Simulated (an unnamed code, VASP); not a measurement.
K: VASP beside the unnamed code

File INCAR:

```
SYSTEM = K
PREC = Accurate
ENCUT = 520
EDIFF = 1E-6
ISMEAR = -1
SIGMA = 0.1
LREAL = .FALSE.
LASPH = .TRUE.
NELM = 80
ALGO = Normal
ISIF = 2
LWAVE = .FALSE.
LCHARG = .FALSE.
GGA = B5
ALDAX = 1.0
AGGAX = 1.0
AGGAC = 1.0
ALDAC = 0.0
NBANDS = 16
```

Contents of KPOINTS:

```
regular mesh
0
G
  6 6 6
  0 0 0
```

The input POSCAR:

```
K
1.0
    0.0000000000      4.8666263080      4.8666263080
    4.8666263080      0.0000000000      4.8666263080
    4.8666263080      4.8666263080      0.0000000000
K
2
Direct
    0.1250000000      0.1250000000      0.1250000000
    0.8750000000      0.8750000000      0.8750000000
```

Input for the unnamed code:

```yaml
crystal:
  lattice:
    - [0.0, 4.866626308, 4.866626308]
    - [4.866626308, 0.0, 4.866626308]
    - [4.866626308, 4.866626308, 0.0]
  atoms:
    - { symbol: K, position: [0.125, 0.125, 0.125] }
    - { symbol: K, position: [0.875, 0.875, 0.875] }
hamiltonian:
  xc: blyp
  pseudopotentials:
    kind: paw
    paw:
      K: "pseudopotentials/K.paw"
basis:
  ecutwfc: 420
  fft_grid_basis: typed
kpoints:
  mp_grid: { grid: [6, 6, 6], shift: [0, 0, 0] }
magnetization:
  spin_polarized: false
scf:
  occupations: { method: fermi_dirac, width: 0.1 }
  lower_state_search: "off"
output:
  stress: true
```

Alike in both runs: task single point; functional BLYP; k mesh 6 × 6 × 6; occupations fermi-dirac, width 0.1 eV; no spin polarisation.

|  | VASP | unnamed code |
| --- | --- | --- |
| version | VASP 6.6.1 | unnamed code |
| potentials or method | VASP PAW PBE potentials, release 64 (K_sv) | plane waves (420 eV) with PAW, scalar-relativistic |
| plane-wave cutoff (eV) | 520 | 420 |
| valence electrons in the cell | 18 | 18 |

```csv
,VASP,unnamed code,unnamed code less VASP
pressure (GPa),0.2,0.2,+0.01
```

VASP's potentials were made for PBE, not for BLYP. With one functional, cell and mesh, what is left measures potentials, basis and numerics.
